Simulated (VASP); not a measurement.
Input of a VASP 6.6.1 run:

The input INCAR:

```
SYSTEM = CdS
PREC     = Accurate       ! precision mode
ENCUT    = 500            ! plane-wave cutoff, eV
EDIFF    = 1E-6           ! SCF threshold, eV
ISMEAR   = -5             ! smearing method
SIGMA    = 0.1            ! smearing width, eV
LREAL    = .FALSE.        ! projectors in reciprocal space
LASPH    = .TRUE.         ! aspherical terms in the spheres
NELM     = 120            ! most SCF steps
ALGO     = Normal         ! electronic algorithm
ISIF     = 2              ! what is computed and relaxed
LWAVE    = .FALSE.        ! write WAVECAR
LCHARG   = .FALSE.        ! write CHGCAR
GGA      = PE             ! functional
NBANDS   = 16             ! bands
GGA_COMPAT= .FALSE.
```

File KPOINTS:

```
Automatic mesh
0
G
  4 4 4
  0 0 0
```

The input POSCAR:

```
CdS
1.0
    0.0000000000      2.9429534649      2.9429534649
    2.9429534649      0.0000000000      2.9429534649
    2.9429534649      2.9429534649      0.0000000000
Cd S
1 1
Direct
    0.0000000000      0.0000000000      0.0000000000
    0.2500000000      0.2500000000      0.2500000000
```

Potentials or basis: VASP PAW PBE potentials, release 64 (Cd, S).

Command:

```sh
$ cat potpaw_PBE.64/Cd/POTCAR potpaw_PBE.64/S/POTCAR > POTCAR
$ mpirun -np 1 vasp_std > vasp.out
```

Q: Predict the band gap on the k mesh.

A: 1.08 eV.

Q: Estimate the pressure.

A: 1.6 GPa.

Caveat: the k points lie up to 0.46 Å⁻¹ apart.

Run time: the PBE single point behind this (2 atoms in its input) took 9.2 s (wall time) on one MPI rank of Intel Xeon Platinum 8259CL (Skylake/Cascade Lake). The host was shared with other jobs, which can slow a run.
